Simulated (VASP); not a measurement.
# Sc (P6_3/mmc) in VASP: single point with PBE

Aim: the single point of Sc with PBE.

All numbers are computed with VASP 6.6.1; they aren't measurements. Logs are shortened: lines on timing, memory, paths and dates and some standing lists are left out, and cuts for length are marked.

## Step 1: The cell of the first run

The structure is hexagonal, space group P6_3/mmc (No. 194). Conventional cell: a = 3.320 Å, b = 3.320 Å, c = 5.291 Å, α = 90.00°, β = 90.00°, γ = 120.00°. Within 4.3 Å of Sc (site symmetry -6m2) lie 12 Sc at 3.27 to 3.32 Å.

## Step 2: Single point, PBE

File INCAR:

```
SYSTEM = Sc
PREC     = Accurate       ! precision mode
ENCUT    = 500            ! plane-wave cutoff, eV
EDIFF    = 1E-6           ! SCF threshold, eV
ISMEAR   = -1             ! smearing method
SIGMA    = 0.15           ! smearing width, eV
LREAL    = .FALSE.        ! projectors in reciprocal space
LASPH    = .TRUE.         ! aspherical terms in the spheres
NELM     = 120            ! most SCF steps
ALGO     = Normal         ! electronic algorithm
ISIF     = 2              ! what is computed and relaxed
LWAVE    = .FALSE.        ! write WAVECAR
LCHARG   = .FALSE.        ! write CHGCAR
GGA      = PE             ! functional
NBANDS   = 18             ! bands
GGA_COMPAT= .FALSE.
```

File KPOINTS:

```
Automatic mesh
0
G
  12 12 7
  0 0 0
```

File POSCAR:

```
Sc
1.0
    3.3199934362      0.0000000000      0.0000000000
   -1.6599967181      2.8752006015      0.0000000000
    0.0000000000      0.0000000000      5.2908193978
Sc
2
Direct
    0.3333333333      0.6666666667      0.2500000000
    0.6666666667      0.3333333333      0.7500000000
```

Potentials or basis: VASP PAW PBE potentials, release 64 (Sc_sv).

Command:

```bash
$ cat potpaw_PBE.64/Sc_sv/POTCAR > POTCAR
$ mpirun -np 1 vasp_std > vasp.out
```

OUTCAR:

```text
SYSTEM = Sc
   PREC = Accurate
   ENCUT = 500
   EDIFF = 1E-6
   ISMEAR = -1
   LREAL = .FALSE.
   LASPH = .TRUE.
   NELM = 120
   ISIF = 2
   GGA = PE

 ion  position               nearest neighbor table
   1  0.333  0.667  0.250-   2 3.27   2 3.27   2 3.27   2 3.27   2 3.27   2 3.27
   2  0.667  0.333  0.750-   1 3.27   1 3.27   1 3.27   1 3.27   1 3.27   1 3.27

  LATTYP: Found a hexagonal cell.
 ALAT       =     3.3199934362
 C/A-ratio  =     1.5936234512

  Lattice vectors:

 A1 = (   3.3199934362,   0.0000000000,   0.0000000000)
 A2 = (  -1.6599967181,   2.8752006015,   0.0000000000)
 A3 = (   0.0000000000,   0.0000000000,   5.2908193978)

Analysis of symmetry for initial positions (statically):
=====================================================================
 Subroutine PRICEL returns:
 Original cell was already a primitive cell.

 Routine SETGRP: Setting up the symmetry group for a
 hexagonal supercell.

 Subroutine GETGRP returns: Found 24 space group operations
 (whereof 12 operations were pure point group operations)
 out of a pool of 24 trial point group operations.

The static configuration has the point symmetry D_3d.
 The point group associated with its full space group is D_6h.

Analysis of symmetry for dynamics (positions and initial velocities):
=====================================================================
 Subroutine PRICEL returns:
 Original cell was already a primitive cell.

 Routine SETGRP: Setting up the symmetry group for a
 hexagonal supercell.

 Subroutine GETGRP returns: Found 24 space group operations
 (whereof 12 operations were pure point group operations)
 out of a pool of 24 trial point group operations.

The dynamic configuration has the point symmetry D_3d.
 The point group associated with its full space group is D_6h.

 Subroutine INISYM returns: Found 24 space group operations
 (whereof 12 operations are pure point group operations),
 and found     1 'primitive' translations

----------------------------------------------------------------------------------------

                                     Primitive cell

  volume of cell :      50.5043

  direct lattice vectors                    reciprocal lattice vectors
     3.319993436  0.000000000  0.000000000     0.301205415  0.173900910  0.000000000
    -1.659996718  2.875200602  0.000000000     0.000000000  0.347801819  0.000000000
[... 75 lines left out ...]
 SYSTEM =  Sc
   PREC   = accura    normal or accurate (medium, high low for compatibility)
   ISTART =      0    job   : 0-new  1-cont  2-samecut
   ICHARG =      2    charge: 1-file 2-atom 10-const
   ISPIN  =      1    spin polarized calculation?
   LNONCOLLINEAR =      F non collinear calculations
   LSORBIT =      F    spin-orbit coupling
   LASPH  =      T    aspherical Exc in radial PAW
   ENCUT  =  500.0 eV  36.75 Ry    6.06 a.u.   6.05  6.05  9.65*2*pi/ulx,y,z
   NELM   =    120;   NELMIN=  2; NELMDL= -5     # of ELM steps
   EDIFF  = 0.1E-05   stopping-criterion for ELM
   LREAL  =      F    real-space projection
[... 7 lines left out ...]
   TEBEG  =    0.0;   TEEND  =   0.0 temperature during run
   PSTRESS=    0.0 pullay stress
   NELECT =      22.0000    total number of electrons
   NUPDOWN=      -1.0000    fix difference up-down
   EMIN   =  10.00;   EMAX   =-10.00  energy-range for DOS
   EFERMI =   0.00;   METHOD = LEGACY
   ISMEAR =    -1;   SIGMA  =   0.15  broadening in eV -4-tet -1-fermi 0-gaus
   EFERMI_NEDOS =   21; number of points for ismear=-14 and -15
   IALGO  =     38    algorithm
   IMIX   =      4    mixing-type and parameters
     AMIX     =   0.40;   BMIX     =  1.00
     AMIX_MAG =   1.60;   BMIX_MAG =  1.00
  volume/ion in A,a.u.               =      25.25       170.41
  Fermi-wavevector in a.u.,A,eV,Ry     =   1.241003  2.345156 20.954187  1.540089
  Thomas-Fermi vector in A             =   2.375420
   LORBIT       =      0    0 simple, 1 ext, 2 COOP (PROOUT), +10 PAW based schemes
   GGA     = PE    functional components
   LHFCALC =     F    Hartree Fock is set to
   AEXX    =    0.0000 exact exchange contribution
   IVDW    =     0    specifies the selected vdW correction
   LEPSILON=     F    determine dielectric tensor
   LRPA    =     F    only Hartree local field effects (RPA)
 non-spin polarized calculation
  energy-cutoff  :      500.00
  volume of cell :       50.50
 maximum number of plane-waves:      1305
   NGX = 13   NGY = 13   NGZ = 19

 number of electron      22.0000009 magnetization

 Free energy of the ion-electron system (eV)
  ---------------------------------------------------
  ext. energy  EPLUGINS =         0.00000000
  ---------------------------------------------------
  free energy    TOTEN  =       -12.63552984 eV

  energy without entropy =      -12.36818802  energy(sigma->0) =      -12.50185893

 E-fermi :   3.5544     XC(G=0):  -9.7802

 val. band max:        3.5501875685   @ k =   0.4167   0.0000   0.2857
 cond. band min:       3.5550719797   @ k =   0.4167   0.0833   0.4286
 fundamental gap:      0.0048844112
 Fermi energy:         3.5543878692

 k-point     1 :       0.0000    0.0000    0.0000
  band No.  band energies     occupation
      1     -45.9293      2.00000
      2     -45.8707      2.00000
      3     -24.7344      2.00000
      4     -24.4131      2.00000
      5     -24.4131      2.00000
      6     -24.3584      2.00000
[... 481 lines left out ...]
      5     -24.5535      2.00000
      6     -24.4685      2.00000
[... 10 lines left out ...]
     17       6.6059      0.00000
     18       6.7269      0.00000

 [... further k-points ...]

------------------------ aborting loop because EDIFF is reached ----------------------------------------

  FORCE on cell =-STRESS in cart. coord.  units (eV):
  Direction    XX          YY          ZZ          XY          YZ          ZX
  --------------------------------------------------------------------------------------
  -------------------------------------------------------------------------------------
  Total       -0.1660990     -0.1660992     -0.4724174      0.0000000      0.0000000      0.0000000
  in kB       -5.2692565     -5.2692637    -14.9867725      0.0000000      0.0000000      0.0000000
  external PRESSURE =      -8.5084309 kB  Pullay stress =       0.0000000 kB

 VOLUME and BASIS-vectors are now :
 -----------------------------------------------------------------------------
  energy-cutoff  :      500.00
  volume of cell :       50.50
      direct lattice vectors                 reciprocal lattice vectors
     3.319993436  0.000000000  0.000000000     0.301205415  0.173900910  0.000000000
    -1.659996718  2.875200602  0.000000000     0.000000000  0.347801819  0.000000000
     0.000000000  0.000000000  5.290819398     0.000000000  0.000000000  0.189006641

 POSITION                                       TOTAL-FORCE (eV/Angst)
 -----------------------------------------------------------------------------------
     -0.00000      1.91680      1.32270         0.000000      0.000000      0.000000
      1.66000      0.95840      3.96811        -0.000000     -0.000000      0.000000
 -----------------------------------------------------------------------------------
    total drift:                               -0.000000      0.000000     -0.000000

  FREE ENERGIE OF THE ION-ELECTRON SYSTEM (eV)
  ---------------------------------------------------
  free  energy   TOTEN  =       -12.6355298379 eV

  energy  without entropy=      -12.3681880184  energy(sigma->0) =      -12.50185893
```

OSZICAR:

```text
N       E                     dE             d eps       ncg     rms          rms(c)
DAV:   1     0.349685802551E+03    0.34969E+03   -0.10840E+04  2752   0.125E+03
DAV:   2     0.484947182915E+01   -0.34484E+03   -0.33838E+03  3288   0.541E+02
DAV:   3    -0.136864880285E+02   -0.18536E+02   -0.17775E+02  4476   0.151E+02
DAV:   4    -0.140577149340E+02   -0.37123E+00   -0.36746E+00  4168   0.193E+01
DAV:   5    -0.140628754992E+02   -0.51606E-02   -0.51581E-02  4644   0.243E+00    0.741E+00
DAV:   6    -0.128031882098E+02    0.12597E+01   -0.29268E+00  3606   0.186E+01    0.220E+00
DAV:   7    -0.126472213674E+02    0.15597E+00   -0.71713E-01  3710   0.834E+00    0.892E-01
DAV:   8    -0.126374671519E+02    0.97542E-02   -0.35093E-02  3588   0.234E+00    0.269E-01
DAV:   9    -0.126355137423E+02    0.19534E-02   -0.10516E-02  3726   0.105E+00    0.215E-02
DAV:  10    -0.126355335786E+02   -0.19836E-04   -0.14885E-04  4206   0.164E-01    0.896E-03
DAV:  11    -0.126355273938E+02    0.61847E-05   -0.47938E-06  3778   0.233E-02    0.239E-03
DAV:  12    -0.126355299155E+02   -0.25217E-05   -0.54155E-07  2138   0.865E-03    0.104E-03
DAV:  13    -0.126355298379E+02    0.77571E-07   -0.10116E-07  1876   0.565E-03
   1 F= -.12635530E+02 E0= -.12501859E+02  d E =-.267342E+00
```

Run time: 37 s. Hardware: 1 thread of Intel Xeon 8481C, shared host; peak memory 0.19 GiB.

Results:

```
Free energy            : -12.6355 eV
Pressure               : -0.9 GPa
Band gap on the k mesh : zero (bands 11 and 12 overlap by 1.15 eV)
```
